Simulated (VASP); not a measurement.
# CaF2 (Fm-3m) in VASP: notebook

The runs below take CaF2 through single point, with PBEsol, PBE+D3(BJ), PBE.

Everything below comes from runs of VASP 6.6.1. Logs are shortened: lines on timing, memory, paths and dates and some standing lists are left out, and cuts for length are marked.

### 1 The cell of the first run

It takes space group Fm-3m (No. 225, cubic). The conventional cell has a = 5.439 Å, b = 5.439 Å, c = 5.439 Å, α = 90.00°, β = 90.00°, γ = 90.00°. Ca (site symmetry m-3m) has 8 F at 2.36 Å within 3.1 Å. F (site symmetry -43m) has 4 Ca at 2.36 Å and 6 F at 2.72 Å within 3.1 Å.

### 2 Single point, PBEsol (13.41 Å³/atom)

INCAR reads:

```
SYSTEM = CaF2
ALGO = Normal ; EDIFF = 1E-6
ENCUT = 600 ; GGA = PS
GGA_COMPAT = .False. ; ISIF = 2
ISMEAR = 0 ; LASPH = .True.
LCHARG = .False. ; LREAL = .False.
LWAVE = .False. ; NBANDS = 19
NELM = 120 ; PREC = Accurate
SIGMA = 0.05
```

KPOINTS reads:

```
k-points
0
Gamma
  8 8 8
  0 0 0
```

POSCAR reads:

```
CaF2
1.0
    0.0000000000      2.7196852869      2.7196852869
    2.7196852869      0.0000000000      2.7196852869
    2.7196852869      2.7196852869      0.0000000000
Ca F
1 2
Direct
    0.0000000000      0.0000000000      0.0000000000
    0.2500000000      0.2500000000      0.2500000000
    0.7500000000      0.7500000000      0.7500000000
```

Potentials or basis: VASP PAW PBE potentials, release 64 (Ca_sv, F).

Launch:

```console
$ cat potpaw_PBE.64/Ca_sv/POTCAR potpaw_PBE.64/F/POTCAR > POTCAR
$ mpirun -np 1 vasp_std > vasp.out
```

OUTCAR:

```text
SYSTEM = CaF2
   EDIFF = 1E-6
   ENCUT = 600
   GGA = PS
   ISIF = 2
   ISMEAR = 0
   LASPH = .True.
   LREAL = .False.
   NELM = 120
   PREC = Accurate

 ion  position               nearest neighbor table
   1  0.000  0.000  0.000-   3 2.36   2 2.36   3 2.36   2 2.36   3 2.36   3 2.36   2 2.36   2 2.36

   2  0.250  0.250  0.250-   1 2.36   1 2.36   1 2.36   1 2.36
   3  0.750  0.750  0.750-   1 2.36   1 2.36   1 2.36   1 2.36

  LATTYP: Found a face centered cubic cell.
 ALAT       =     5.4393705738

  Lattice vectors:

 A1 = (   0.0000000000,   2.7196852869,   2.7196852869)
 A2 = (   2.7196852869,   0.0000000000,   2.7196852869)
 A3 = (   2.7196852869,   2.7196852869,   0.0000000000)

Analysis of symmetry for initial positions (statically):
=====================================================================
 Subroutine PRICEL returns:
 Original cell was already a primitive cell.

 Routine SETGRP: Setting up the symmetry group for a
 face centered cubic supercell.

 Subroutine GETGRP returns: Found 48 space group operations
 (whereof 48 operations were pure point group operations)
 out of a pool of 48 trial point group operations.

The static configuration has the point symmetry O_h .

Analysis of symmetry for dynamics (positions and initial velocities):
=====================================================================
 Subroutine PRICEL returns:
 Original cell was already a primitive cell.

 Routine SETGRP: Setting up the symmetry group for a
 face centered cubic supercell.

 Subroutine GETGRP returns: Found 48 space group operations
 (whereof 48 operations were pure point group operations)
 out of a pool of 48 trial point group operations.

The dynamic configuration has the point symmetry O_h .

 Subroutine INISYM returns: Found 48 space group operations
 (whereof 48 operations are pure point group operations),
 and found     1 'primitive' translations

----------------------------------------------------------------------------------------

                                     Primitive cell

  volume of cell :      40.2333

  direct lattice vectors                    reciprocal lattice vectors
     0.000000000  2.719685287  2.719685287    -0.183844801  0.183844801  0.183844801
     2.719685287  0.000000000  2.719685287     0.183844801 -0.183844801  0.183844801
     2.719685287  2.719685287  0.000000000     0.183844801  0.183844801 -0.183844801

  length of vectors
     3.846215818  3.846215818  3.846215818     0.318428536  0.318428536  0.318428536

  position of ions in fractional coordinates (direct lattice)
     0.000000000  0.000000000  0.000000000
     0.250000000  0.250000000  0.250000000
     0.750000000  0.750000000  0.750000000

  ion indices of the primitive-cell ions
   primitive index   ion index
                 1           1
                 2           2
                 3           3

----------------------------------------------------------------------------------------

 KPOINTS: k-points

Automatic generation of k-mesh.
 Grid dimensions read from file:
 generate k-points for:    8    8    8

 Generating k-lattice:

  Cartesian coordinates                     Fractional coordinates (reciprocal lattice)
    -0.022980600  0.022980600  0.022980600     0.125000000  0.000000000  0.000000000
     0.022980600 -0.022980600  0.022980600     0.000000000  0.125000000  0.000000000
     0.022980600  0.022980600 -0.022980600     0.000000000  0.000000000  0.125000000

  Length of vectors
     0.039803567  0.039803567  0.039803567

  Shift w.r.t. Gamma in fractional coordinates (k-lattice)
     0.000000000  0.000000000  0.000000000

 Subroutine IBZKPT returns following result:
 ===========================================

 Found     29 irreducible k-points:

 Following reciprocal coordinates:
            Coordinates               Weight
  0.000000  0.000000  0.000000      1.000000
  0.125000  0.000000  0.000000      8.000000
  0.250000  0.000000  0.000000      8.000000
  0.375000  0.000000  0.000000      8.000000
  0.500000  0.000000  0.000000      4.000000
  0.125000  0.125000  0.000000      6.000000
[... 16 lines left out ...]
  0.500000  0.250000  0.125000     48.000000
 -0.375000  0.250000  0.125000     24.000000
 [... further k-points ...]
   k-points           NKPTS =     29   k-points in BZ     NKDIM =     29   number of bands    NBANDS=     19
   number of dos      NEDOS =    301   number of ions     NIONS =      3
   total plane-waves  NPLWV =  32768
   dimension x,y,z NGX =    32 NGY =   32 NGZ =   32
   dimension x,y,z NGXF=    64 NGYF=   64 NGZF=   64
   ions per type =               1   2
   NGX,Y,Z   is equivalent  to a cutoff of  13.83, 13.83, 13.83 a.u.
   NGXF,Y,Z  is equivalent  to a cutoff of  27.66, 27.66, 27.66 a.u.
 SYSTEM =  CaF2
   PREC   = accura    normal or accurate (medium, high low for compatibility)
   ISTART =      0    job   : 0-new  1-cont  2-samecut
   ICHARG =      2    charge: 1-file 2-atom 10-const
   ISPIN  =      1    spin polarized calculation?
   LNONCOLLINEAR =      F non collinear calculations
   LSORBIT =      F    spin-orbit coupling
   LASPH  =      T    aspherical Exc in radial PAW
   ENCUT  =  600.0 eV  44.10 Ry    6.64 a.u.   7.68  7.68  7.68*2*pi/ulx,y,z
   NELM   =    120;   NELMIN=  2; NELMDL= -5     # of ELM steps
   EDIFF  = 0.1E-05   stopping-criterion for ELM
   LREAL  =      F    real-space projection
   EDIFFG = 0.1E-04   stopping-criterion for IOM
   NSW    =      0    number of steps for IOM
   IBRION =     -1    ionic relax: 0-MD 1-quasi-New 2-CG
   NFREE  =      0    steps in history (QN), initial steepest desc. (CG)
   ISIF   =      2    stress and relaxation
   ISYM   =      2    0-nonsym 1-usesym 2-fastsym
   POTIM  = 0.5000    time-step for ionic-motion
   TEBEG  =    0.0;   TEEND  =   0.0 temperature during run
   PSTRESS=    0.0 pullay stress
   NELECT =      24.0000    total number of electrons
   NUPDOWN=      -1.0000    fix difference up-down
   EMIN   =  10.00;   EMAX   =-10.00  energy-range for DOS
   EFERMI =   0.00;   METHOD = LEGACY
   ISMEAR =     0;   SIGMA  =   0.05  broadening in eV -4-tet -1-fermi 0-gaus
   EFERMI_NEDOS =   21; number of points for ismear=-14 and -15
   IALGO  =     38    algorithm
   IMIX   =      4    mixing-type and parameters
     AMIX     =   0.40;   BMIX     =  1.00
     AMIX_MAG =   1.60;   BMIX_MAG =  1.00
  volume/ion in A,a.u.               =      13.41        90.50
  Fermi-wavevector in a.u.,A,eV,Ry     =   1.378108  2.604247 25.839936  1.899182
  Thomas-Fermi vector in A             =   2.503200
   LORBIT       =      0    0 simple, 1 ext, 2 COOP (PROOUT), +10 PAW based schemes
   GGA     = PS    functional components
   LHFCALC =     F    Hartree Fock is set to
   AEXX    =    0.0000 exact exchange contribution
   IVDW    =     0    specifies the selected vdW correction
   LEPSILON=     F    determine dielectric tensor
   LRPA    =     F    only Hartree local field effects (RPA)
 non-spin polarized calculation
 Gauss-broadening in eV      SIGMA  =   0.05
  energy-cutoff  :      600.00
  volume of cell :       40.23
 maximum number of plane-waves:      1363
   NGX = 15   NGY = 15   NGZ = 15

 number of electron      23.9999986 magnetization

 Free energy of the ion-electron system (eV)
  ---------------------------------------------------
  ext. energy  EPLUGINS =         0.00000000
  ---------------------------------------------------
  free energy    TOTEN  =       -17.90495706 eV

  energy without entropy =      -17.90495706  energy(sigma->0) =      -17.90495706

 E-fermi :  -0.7736     XC(G=0):  -9.9619

 val. band max:       -1.0194648300   @ k =   0.5000   0.5000   0.0000
 cond. band min:       6.1464071537   @ k =   0.0000   0.0000   0.0000
 fundamental gap:      7.1658719838
 Fermi energy:        -0.7735628929

 k-point     1 :       0.0000    0.0000    0.0000
  band No.  band energies     occupation
      1     -36.7698      2.00000
      2     -20.8729      2.00000
      3     -20.0636      2.00000
      4     -17.7944      2.00000
      5     -17.7944      2.00000
      6     -17.7944      2.00000
[... 11 lines left out ...]
     18      10.3044      0.00000
     19      15.8370      0.00000

 k-point     2 :       0.1250    0.0000    0.0000
  band No.  band energies     occupation
      1     -36.7643      2.00000
      2     -20.9147      2.00000
      3     -20.1053      2.00000
      4     -17.8012      2.00000
      5     -17.8012      2.00000
      6     -17.7228      2.00000
[... 11 lines left out ...]
     18      10.2622      0.00000
     19      15.1194      0.00000

 k-point     3 :       0.2500    0.0000    0.0000
  band No.  band energies     occupation
      1     -36.7510      2.00000
      2     -20.9854      2.00000
      3     -20.2400      2.00000
      4     -17.8175      2.00000
      5     -17.8175      2.00000
      6     -17.5420      2.00000
[... 11 lines left out ...]
     18      10.1606      0.00000
     19      13.8466      0.00000

 k-point     4 :       0.3750    0.0000    0.0000
  band No.  band energies     occupation
      1     -36.7377      2.00000
      2     -21.0122      2.00000
      3     -20.4197      2.00000
      4     -17.8337      2.00000
      5     -17.8337      2.00000
      6     -17.3546      2.00000
[... 407 lines left out ...]
     18      10.2657      0.00000
     19      14.3557      0.00000

 k-point    23 :       0.5000    0.2500    0.1250
  band No.  band energies     occupation
      1     -36.7304      2.00000
      2     -21.0028      2.00000
      3     -20.5494      2.00000
      4     -17.8598      2.00000
      5     -17.6798      2.00000
      6     -17.3874      2.00000
[... 11 lines left out ...]
     18      10.8786      0.00000
     19      13.6988      0.00000

 k-point    24 :      -0.3750    0.2500    0.1250
  band No.  band energies     occupation
      1     -36.7260      2.00000
      2     -20.9338      2.00000
      3     -20.6955      2.00000
      4     -17.8680      2.00000
      5     -17.6310      2.00000
      6     -17.3655      2.00000
[... 11 lines left out ...]
     18      11.4647      0.00000
     19      13.1792      0.00000

 [... further k-points ...]

------------------------ aborting loop because EDIFF is reached ----------------------------------------

  FORCE on cell =-STRESS in cart. coord.  units (eV):
  Direction    XX          YY          ZZ          XY          YZ          ZX
  --------------------------------------------------------------------------------------
  -------------------------------------------------------------------------------------
  Total       -0.1585509     -0.1585509     -0.1585509      0.0000000      0.0000000      0.0000000
  in kB       -6.3138374     -6.3138374     -6.3138374      0.0000000      0.0000000      0.0000000
  external PRESSURE =      -6.3138374 kB  Pullay stress =       0.0000000 kB

 VOLUME and BASIS-vectors are now :
 -----------------------------------------------------------------------------
  energy-cutoff  :      600.00
  volume of cell :       40.23
      direct lattice vectors                 reciprocal lattice vectors
     0.000000000  2.719685287  2.719685287    -0.183844801  0.183844801  0.183844801
     2.719685287  0.000000000  2.719685287     0.183844801 -0.183844801  0.183844801
     2.719685287  2.719685287  0.000000000     0.183844801  0.183844801 -0.183844801

 POSITION                                       TOTAL-FORCE (eV/Angst)
 -----------------------------------------------------------------------------------
      0.00000      0.00000      0.00000        -0.000000     -0.000000     -0.000000
      1.35984      1.35984      1.35984         0.000000      0.000000      0.000000
      4.07953      4.07953      4.07953        -0.000000     -0.000000     -0.000000
 -----------------------------------------------------------------------------------
    total drift:                                0.000000     -0.000000      0.000000

  FREE ENERGIE OF THE ION-ELECTRON SYSTEM (eV)
  ---------------------------------------------------
  free  energy   TOTEN  =       -17.9049570598 eV

  energy  without entropy=      -17.9049570598  energy(sigma->0) =      -17.90495706
```

It took 13 s on 1 thread of Intel Xeon Platinum 8488C (Sapphire Rapids), shared host; peak memory 0.18 GiB.

Results:

```
Free energy            : -17.9050 eV
Pressure               : -0.6 GPa
Band gap on the k mesh : 7.17 eV (least direct gap 7.43 eV)
```

Caveat: the PAW data sets were made with another functional, which shifts forces and pressure a little.

(Part 1 of 2 ends here.)
